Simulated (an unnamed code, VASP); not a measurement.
**Two plane-wave programs on La**

The input INCAR:

```
SYSTEM = La
PREC = Accurate ; ENCUT = 600
EDIFF = 1E-6 ; ISMEAR = -1
SIGMA = 0.1 ; LREAL = .FALSE.
LASPH = .TRUE. ; NELM = 100
ALGO = Normal ; ISIF = 3
LWAVE = .FALSE. ; LCHARG = .FALSE.
GGA = RP ; IBRION = 2
NSW = 80 ; EDIFFG = -0.01
```

KPOINTS

```
regular mesh
0
G
  11 11 11
  0 0 0
```

File POSCAR:

```
La
1.0
   -2.1069968026      2.1069968026      2.1069968026
    2.1069968026     -2.1069968026      2.1069968026
    2.1069968026      2.1069968026     -2.1069968026
La
1
Direct
    0.0000000000      0.0000000000      0.0000000000
```

Input for the unnamed code:

```yaml
crystal:
  lattice:
    - [-2.1069968026, 2.1069968026, 2.1069968026]
    - [2.1069968026, -2.1069968026, 2.1069968026]
    - [2.1069968026, 2.1069968026, -2.1069968026]
  atoms:
    - { symbol: La, position: [0.0, 0.0, 0.0] }
hamiltonian:
  xc: rpbe
  pseudopotentials:
    kind: paw
    paw:
      La: "pseudopotentials/La.paw"
basis:
  ecutwfc: 420
  fft_grid_basis: typed
kpoints:
  mp_grid: { grid: [11, 11, 11], shift: [0, 0, 0] }
magnetization:
  spin_polarized: false
scf:
  occupations: { method: fermi_dirac, width: 0.1 }
relax:
  max_steps: 60
  f_tol: 0.01
  cell: {}
```

Alike in both runs: task relaxation of cell and atoms; functional RPBE; k mesh 11 × 11 × 11; occupations fermi-dirac, width 0.1 eV; no spin polarisation.

|  | VASP | unnamed code |
| --- | --- | --- |
| version | VASP 6.6.1 | unnamed code |
| potentials or method | VASP PAW PBE potentials, release 64 (La) | plane waves (420 eV) with PAW, scalar-relativistic |
| plane-wave cutoff (eV) | 600 | 420 |
| valence electrons in the cell | 11 | 11 |

The unnamed code gave:

- relaxed volume (Å³/atom): 39.92
- relaxed length of the cell vector where the two differ most in proportion (Å): 3.729

Problem. Estimate VASP's values.

Solution. Relaxed volume (Å³/atom): 40.04; relaxed length of the cell vector where the two differ most in proportion (Å): 3.733.

VASP's potentials were made for PBE, not for RPBE.

Spin-orbit coupling is off throughout.

Run times:

- unnamed code: 3.1 s of wall time on 2 threads of an Arm Neoverse V1.

Each time is that of a single run on a shared host, so it is rough. The unnamed code's time covers its whole relaxation, of 4 steps. The unnamed code was a development build. These times show the scale of the cost.
